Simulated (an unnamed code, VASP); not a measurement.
**Sn3O: VASP beside the unnamed code**

```
CELL_PARAMETERS angstrom
5.91068 0.00000 0.00000
-2.95534 5.11880 0.00000
0.00000 0.00000 6.05177
ATOMIC_POSITIONS crystal
Sn 0.33202 0.00000 0.00000
Sn 0.33202 0.33202 0.50000
Sn 0.00000 0.33202 0.00000
Sn 0.66798 0.00000 0.50000
Sn 0.66798 0.66798 0.00000
Sn 0.00000 0.66798 0.50000
O 0.33333 0.66667 0.25000
O 0.66667 0.33333 0.75000
```

Alike in both runs: functional PBE; k mesh 6 × 6 × 6; occupations fermi-dirac, width 0.15 eV; no spin polarisation.

The unnamed code relaxed the structure, and its values are those at the end. VASP's run is a single point on that final structure, the one shown.

```csv
,VASP,unnamed code
version,VASP 6.6.1,unnamed code
potentials or method,"VASP PAW PBE potentials, release 64 (Sn_d, O)","scalar-relativistic, plane waves, PAW"
plane-wave cutoff (eV),520,420
valence electrons in the cell,96,96
```

```tsv
	VASP	unnamed code	unnamed code less VASP
gap on the k mesh at the Fermi level (eV)	none	none	-
pressure (GPa)	0.0	0.0	+0.03
```

A gap of «none» marks a metal or a gap that the smearing closes.

Time and hardware:

- unnamed code: 263 s of wall time on 2 threads of an Arm Neoverse V2, started by `dft run input.yaml --threads 2 --pin off --max-ram 7168MiB --backend cpu --events-out ev --progress --plain --runs-dir out`.

Each time is that of a single run on a shared host, so it is rough. The unnamed code's time covers its whole relaxation, of 19 steps. The unnamed code was a development build. These times show the scale of the cost.
